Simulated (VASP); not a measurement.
Set up this calculation in VASP 6.6.1, as the native input.

```yaml
Task: single point
Functional: LDA
Potentials_or_basis: VASP PAW LDA potentials, release 64 (Cd, Pd)
Cutoff: 500 eV
k_mesh: 9 × 9 × 9
Occupations: gaussian, width 0.1 eV
Spin: no spin polarisation
Dipole_correction: no
Further_INCAR_settings: ALGO = Normal; EDIFF = 1e-06; NBANDS = 29
```

The structure of CdPd3 lies in POSCAR:

```
CdPd3
1.0
   -2.0040900000      2.0040900000      3.9786400000
    2.0040900000     -2.0040900000      3.9786400000
    2.0040900000      2.0040900000     -3.9786400000
Cd Pd
1 3
Direct
    0.0000000000      0.0000000000      0.0000000000
    0.7500000000      0.2500000000      0.5000000000
    0.2500000000      0.7500000000      0.5000000000
    0.5000000000      0.5000000000      0.0000000000
```

The input as run:

INCAR

```
PREC = Accurate
ENCUT = 500
EDIFF = 1E-6
ISMEAR = 0
SIGMA = 0.1
LREAL = F
LASPH = T
NELM = 120
ALGO = Normal
ISIF = 2
LWAVE = F
LCHARG = F
GGA = CA
NBANDS = 29
GGA_COMPAT = F
```

KPOINTS

```
Automatic mesh
0
Gamma
  9 9 9
```

Potentials or basis: VASP PAW LDA potentials, release 64 (Cd, Pd).

Launch:

```sh
$ cat potpaw_LDA.64/Cd/POTCAR potpaw_LDA.64/Pd/POTCAR > POTCAR
$ mpirun -np 1 vasp_std > vasp.out
```

It gave:

```yaml
Pressure: -9.3 GPa
Band_gap_on_the_k_mesh: zero (bands 21 and 22 overlap by 0.40 eV)
```

Caveat: the cell stands under tension.

Run time: 100 s on 1 thread of Intel(R) Xeon(R) Processor (Emerald Rapids) (shared host), peak memory 0.25 GiB.
